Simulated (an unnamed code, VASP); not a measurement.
One calculation of ZnO, two programs

```
CELL_PARAMETERS angstrom
3.23527 0.00000 0.00000
-1.61764 2.80183 0.00000
0.00000 0.00000 5.21125
ATOMIC_POSITIONS crystal
Zn 0.33333 0.66667 0.49967
Zn 0.66667 0.33333 0.99967
O 0.66667 0.33333 0.37934
O 0.33333 0.66667 0.87934
```

Alike in both runs: task single point; functional PBE0; k mesh 6 × 6 × 4; occupations fermi-dirac, width 0.02 eV; no spin polarisation.

```csv
,VASP,unnamed code
version,VASP 6.6.1,unnamed code
potentials or method,"VASP PAW PBE potentials, release 64 (Zn, O)",PAW plane waves
plane-wave cutoff (eV),520,420
valence electrons in the cell,36,36
```

The unnamed code gave:

- gap on the k mesh at the Fermi level (eV): 3.21
- pressure (GPa): 1.4
- traceless stress, the component that is largest in VASP (GPa): -0.14
- rms of the force components (eV/Å): 0.004

Question: Which values does VASP return?

Answer: gap on the k mesh at the Fermi level (eV): 3.20; pressure (GPa): 2.6; traceless stress, the component that is largest in VASP (GPa): -0.14; rms of the force components (eV/Å): 0.004.

Atom by atom the forces differ by 0.000 eV/Å (rms over components). The unnamed code's warnings: stress exchange threshold loose, stress scf threshold loose.

Run times:

|  | VASP | unnamed code |
| --- | --- | --- |
| wall time | not given | 70 s |
| run on | 2 cores (one MPI rank each) | 2 threads |
| processor | Intel Xeon Platinum 8259CL (Skylake/Cascade Lake) | Intel Xeon Platinum 8259CL (Skylake/Cascade Lake) |
| launch command | `mpirun -np 2 vasp_std > vasp.out` | `dft run input.yaml --threads 2 --pin off --max-ram 5632MiB --backend cpu --events-out ev --progress --plain --runs-dir out` |

Each run was timed once on a shared host, so it is rough. A time includes anything else that the run computed. The unnamed code was a development build.
